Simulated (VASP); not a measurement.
Input of a VASP 6.6.1 run:

The input INCAR:

```
SYSTEM = ScTi2O2
PREC = Accurate
ENCUT = 520
EDIFF = 1E-7
ISMEAR = 0
SIGMA = 0.2
LREAL = .FALSE.
LASPH = .TRUE.
NELM = 150
ALGO = Normal
ISIF = 2
LWAVE = .FALSE.
LCHARG = .TRUE.
ISPIN = 2
MAGMOM = 0 1 1 0 0
LORBIT = 11
LMAXMIX = 4
GGA = PE
LELF = .TRUE.
LVHAR = .TRUE.
NBANDS = 36
```

KPOINTS

```
Automatic mesh
0
G
  6 6 6
  0 0 0
```

The input POSCAR:

```
ScTi2O2
1.0
    1.5246763642      0.8802723110      7.4101561444
   -1.5246763642      0.8802723110      7.4101561444
    0.0000000000     -1.7605446170      7.4101561450
Sc Ti O
1 2 2
Direct
    0.0000000000      0.0000000000      0.0000000000
    0.7824157110      0.7824157110      0.7824157110
    0.2175842890      0.2175842890      0.2175842890
    0.3919114311      0.3919114311      0.3919114311
    0.6080885689      0.6080885689      0.6080885689
```

Potentials or basis: VASP PAW PBE potentials, release 64 (Sc_sv, Ti_sv, O).

Launch:

```bash
$ cat potpaw_PBE.64/Sc_sv/POTCAR potpaw_PBE.64/Ti_sv/POTCAR potpaw_PBE.64/O/POTCAR > POTCAR
$ mpirun -np 1 vasp_std > vasp.out
```

Q: Estimate the net moment.

A: 0.00 μB per cell.

Q: What does it give for the largest force?

A: 0.049 eV/Å.

Q: Estimate the pressure.

A: 0.4 GPa.

Forces in eV/Å, atoms in the order of the input:
```
Sc   0.000  0.000  0.000
Ti   0.000  0.000  0.049
Ti   0.000  0.000 -0.049
O    0.000  0.000  0.014
O    0.000  0.000 -0.014
```

Caveat: the k points lie up to 0.40 Å⁻¹ apart.

The PBE single point behind this (5 atoms in its input) took 6.7 min of wall time on one MPI rank of Intel Xeon 6975P-C (Granite Rapids). The host was shared with other jobs, which can slow a run.
